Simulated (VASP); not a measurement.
Set up this calculation in VASP 6.6.1, as the native input.

- Task: single point
- Functional: PBE
- Potentials or basis: VASP PAW PBE potentials, release 64 (Ge_d, Be)
- Cutoff: 600 eV
- k mesh: 6 × 6 × 6
- Occupations: fermi-dirac, width 0.001 eV
- Spin: no spin polarisation
- Dipole correction: no
- Further INCAR settings: ALGO = Normal; EDIFF = 1e-06; NBANDS = 16

The structure of Be2Ge lies in POSCAR:

```
Be2Ge
1.0
    0.0000000000      2.6783040144      2.6783040144
    2.6783040144      0.0000000000      2.6783040144
    2.6783040144      2.6783040144      0.0000000000
Ge Be
1 2
Direct
    0.0000000000      0.0000000000      0.0000000000
    0.2500000000      0.2500000000      0.2500000000
    0.7500000000      0.7500000000      0.7500000000
```

These files were run (other wordings do the same):

INCAR

```
ALGO = Normal ; EDIFF = 1E-6
ENCUT = 600 ; GGA = PE
GGA_COMPAT = F ; ISIF = 2
ISMEAR = -1 ; LASPH = T
LCHARG = T ; LELF = T
LREAL = F ; LVHAR = T
LWAVE = F ; NBANDS = 16
NELM = 120 ; PREC = Accurate
SIGMA = 0.001
```

KPOINTS

```
k-points
0
Gamma
  6 6 6
```

Potentials or basis: VASP PAW PBE potentials, release 64 (Ge_d, Be).

Command:

```sh
$ cat potpaw_PBE.64/Ge_d/POTCAR potpaw_PBE.64/Be/POTCAR > POTCAR
$ mpirun -np 1 vasp_std > vasp.out
```

It gave:

| Item | Value |
| --- | --- |
| Pressure | 0.8 GPa |
| Band gap on the k mesh | zero (bands 9 and 10 overlap by 0.60 eV) |

Caveat: the structure was generated, so it needn't be the stable form of Be2Ge.

It took 15 s on 1 thread of Intel Xeon 8481C (shared host), peak memory 0.17 GiB.
